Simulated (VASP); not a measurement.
# Be3Cl (Pm-3m) in VASP: single point with PBE

Aim: the single point of Be3Cl with PBE.

Program: VASP 6.6.1. These are calculated values, not measurements. Logs are shortened: lines on timing, memory, paths and dates and some standing lists are left out, and cuts for length are marked.

## Step 1: The cell of the first run

It takes space group Pm-3m (No. 221, cubic). The conventional cell has a = 3.703 Å, b = 3.703 Å, c = 3.703 Å, α = 90.00°, β = 90.00°, γ = 90.00°. Be (site symmetry 4/mmm) has 8 Be at 2.62 Å and 4 Cl at 2.62 Å within 3.5 Å. Cl (site symmetry m-3m) has 12 Be at 2.62 Å within 3.5 Å.

The cell was generated, and may not be a known phase.

## Step 2: Single point, PBE

INCAR

```
  ALGO = Normal
  EDIFF = 1E-6
  ENCUT = 600
  GGA = PE
  GGA_COMPAT = False
  ISIF = 2
  ISMEAR = 0
  LASPH = True
  LCHARG = True
  LELF = True
  LREAL = False
  LVHAR = True
  LWAVE = False
  NBANDS = 14
  NELM = 120
  PREC = Accurate
  SIGMA = 0.2
```

KPOINTS

```
k-points
0
Gamma
  5 5 5
```

POSCAR

```
Be3Cl
1.0
    3.7031885156      0.0000000000      0.0000000000
    0.0000000000      3.7031885156      0.0000000000
    0.0000000000      0.0000000000      3.7031885156
Be Cl
3 1
Direct
    0.0000000000      0.5000000000      0.5000000000
    0.5000000000      0.0000000000      0.5000000000
    0.5000000000      0.5000000000      0.0000000000
    0.0000000000      0.0000000000      0.0000000000
```

Potentials or basis: VASP PAW PBE potentials, release 64 (Be, Cl).

Command:

```
$ cat potpaw_PBE.64/Be/POTCAR potpaw_PBE.64/Cl/POTCAR > POTCAR
$ mpirun -np 1 vasp_std > vasp.out
```

OUTCAR:

```text
EDIFF = 1E-6
   ENCUT = 600
   GGA = PE
   ISIF = 2
   ISMEAR = 0
   LASPH = True
   LREAL = False
   NELM = 120
   PREC = Accurate

 ion  position               nearest neighbor table
   1  0.000  0.500  0.500-
   2  0.500  0.000  0.500-
   3  0.500  0.500  0.000-
   4  0.000  0.000  0.000-

  LATTYP: Found a simple cubic cell.
 ALAT       =     3.7031885156

  Lattice vectors:

 A1 = (   3.7031885156,   0.0000000000,   0.0000000000)
 A2 = (   0.0000000000,   3.7031885156,   0.0000000000)
 A3 = (   0.0000000000,   0.0000000000,   3.7031885156)

Analysis of symmetry for initial positions (statically):
=====================================================================
 Subroutine PRICEL returns:
 Original cell was already a primitive cell.

 Routine SETGRP: Setting up the symmetry group for a
 simple cubic supercell.

 Subroutine GETGRP returns: Found 48 space group operations
 (whereof 48 operations were pure point group operations)
 out of a pool of 48 trial point group operations.

The static configuration has the point symmetry O_h .

Analysis of symmetry for dynamics (positions and initial velocities):
=====================================================================
 Subroutine PRICEL returns:
 Original cell was already a primitive cell.

 Routine SETGRP: Setting up the symmetry group for a
 simple cubic supercell.

 Subroutine GETGRP returns: Found 48 space group operations
 (whereof 48 operations were pure point group operations)
 out of a pool of 48 trial point group operations.

The dynamic configuration has the point symmetry O_h .

 Subroutine INISYM returns: Found 48 space group operations
 (whereof 48 operations are pure point group operations),
 and found     1 'primitive' translations

----------------------------------------------------------------------------------------

                                     Primitive cell

  volume of cell :      50.7841

  direct lattice vectors                    reciprocal lattice vectors
     3.703188516  0.000000000  0.000000000     0.270037562  0.000000000  0.000000000
     0.000000000  3.703188516  0.000000000     0.000000000  0.270037562  0.000000000
     0.000000000  0.000000000  3.703188516     0.000000000  0.000000000  0.270037562
[... 81 lines left out ...]
   POTIM  = 0.5000    time-step for ionic-motion
   TEBEG  =    0.0;   TEEND  =   0.0 temperature during run
   PSTRESS=    0.0 pullay stress
   NELECT =      13.0000    total number of electrons
   NUPDOWN=      -1.0000    fix difference up-down
   EMIN   =  10.00;   EMAX   =-10.00  energy-range for DOS
   EFERMI =   0.00;   METHOD = LEGACY
   ISMEAR =     0;   SIGMA  =   0.20  broadening in eV -4-tet -1-fermi 0-gaus
   EFERMI_NEDOS =   21; number of points for ismear=-14 and -15
   IALGO  =     38    algorithm
   IMIX   =      4    mixing-type and parameters
     AMIX     =   0.40;   BMIX     =  1.00
     AMIX_MAG =   1.60;   BMIX_MAG =  1.00
  volume/ion in A,a.u.               =      12.70        85.68
  Fermi-wavevector in a.u.,A,eV,Ry     =   1.039474  1.964320 14.701168  1.080505
  Thomas-Fermi vector in A             =   2.174005
   LORBIT       =      0    0 simple, 1 ext, 2 COOP (PROOUT), +10 PAW based schemes
   GGA     = PE    functional components
   LHFCALC =     F    Hartree Fock is set to
   AEXX    =    0.0000 exact exchange contribution
   IVDW    =     0    specifies the selected vdW correction
   LEPSILON=     F    determine dielectric tensor
   LRPA    =     F    only Hartree local field effects (RPA)
 non-spin polarized calculation
 Gauss-broadening in eV      SIGMA  =   0.20
  energy-cutoff  :      600.00
  volume of cell :       50.78
 maximum number of plane-waves:      1743
 NGX is ok and might be reduce to    30

 number of electron      12.9999997 magnetization

 Free energy of the ion-electron system (eV)
  ---------------------------------------------------
  ext. energy  EPLUGINS =         0.00000000
  ---------------------------------------------------
  free energy    TOTEN  =        -8.65606377 eV

  energy without entropy =       -8.63636368  energy(sigma->0) =       -8.64621373

 E-fermi :   6.3122     XC(G=0):  -9.9162

 val. band max:        6.0514797165   @ k =   0.4000   0.4000   0.2000
 cond. band min:       6.3461493012   @ k =   0.2000   0.0000   0.0000
 fundamental gap:      0.2946695847
 Fermi energy:         6.3121858883

 k-point     1 :       0.0000    0.0000    0.0000
  band No.  band energies     occupation
      1     -12.5434      2.00000
      2      -0.5882      2.00000
      3      -0.5882      2.00000
      4      -0.5882      2.00000
      5       0.2319      2.00000
      6       6.9951      0.00000
      7       6.9951      0.00000
      8       7.9399      0.00000
      9       7.9399      0.00000
     10       7.9399      0.00000
     11      12.2199      0.00000
     12      12.2199      0.00000
     13      12.2199      0.00000
     14      14.6930      0.00000
[... 139 lines left out ...]
      1     -11.8309      2.00000
      2      -1.9645      2.00000
      3      -1.8614      2.00000
      4      -1.8614      2.00000
      5       2.0783      2.00000
      6       4.6724      2.00000
      7       4.6724      2.00000
      8       5.8599      1.99862
      9       8.9181      0.00000
     10       9.6685      0.00000
     11       9.6685      0.00000
     12      15.8253      0.00000
     13      15.8253      0.00000
     14      16.0357      0.00000

------------------------ aborting loop because EDIFF is reached ----------------------------------------

  FORCE on cell =-STRESS in cart. coord.  units (eV):
  Direction    XX          YY          ZZ          XY          YZ          ZX
  --------------------------------------------------------------------------------------
  -------------------------------------------------------------------------------------
  Total        0.0996353      0.0996353      0.0996353      0.0000000      0.0000000      0.0000000
  in kB        3.1433747      3.1433747      3.1433747      0.0000000      0.0000000      0.0000000
  external PRESSURE =       3.1433747 kB  Pullay stress =       0.0000000 kB

 VOLUME and BASIS-vectors are now :
 -----------------------------------------------------------------------------
  energy-cutoff  :      600.00
  volume of cell :       50.78
      direct lattice vectors                 reciprocal lattice vectors
     3.703188516  0.000000000  0.000000000     0.270037562  0.000000000  0.000000000
     0.000000000  3.703188516  0.000000000     0.000000000  0.270037562  0.000000000
     0.000000000  0.000000000  3.703188516     0.000000000  0.000000000  0.270037562

 POSITION                                       TOTAL-FORCE (eV/Angst)
 -----------------------------------------------------------------------------------
      0.00000      1.85159      1.85159         0.000000      0.000000      0.000000
      1.85159      0.00000      1.85159         0.000000      0.000000      0.000000
      1.85159      1.85159      0.00000         0.000000      0.000000      0.000000
      0.00000      0.00000      0.00000         0.000000      0.000000      0.000000
 -----------------------------------------------------------------------------------
    total drift:                                0.000000     -0.000000      0.000000

  FREE ENERGIE OF THE ION-ELECTRON SYSTEM (eV)
  ---------------------------------------------------
  free  energy   TOTEN  =        -8.6560637734 eV

  energy  without entropy=       -8.6363636828  energy(sigma->0) =       -8.64621373
```

stdout:

```text
POSCAR found type information on POSCAR BeCl
 POSCAR found :  2 types and       4 ions
 scaLAPACK will be used
 LDA part: xc-table for (Slater+PW92), standard interpolation
 POSCAR, INCAR and KPOINTS ok, starting setup
 FFT: planning ... GRIDC
 FFT: planning ... GRID_SOFT
 FFT: planning ... GRID
 WAVECAR not read
 entering main loop
```

It took 6.2 s on 1 thread of Intel Xeon 8481C, shared host; peak memory 0.16 GiB.

What came out:

```yaml
Free_energy: -8.6561 eV
Pressure: 0.3 GPa
Band_gap_on_the_k_mesh: zero (an odd number of electrons rules out a gap without spin polarisation)
```

The gap in the log of VASP goes by the Fermi energy; the results here count the filled bands.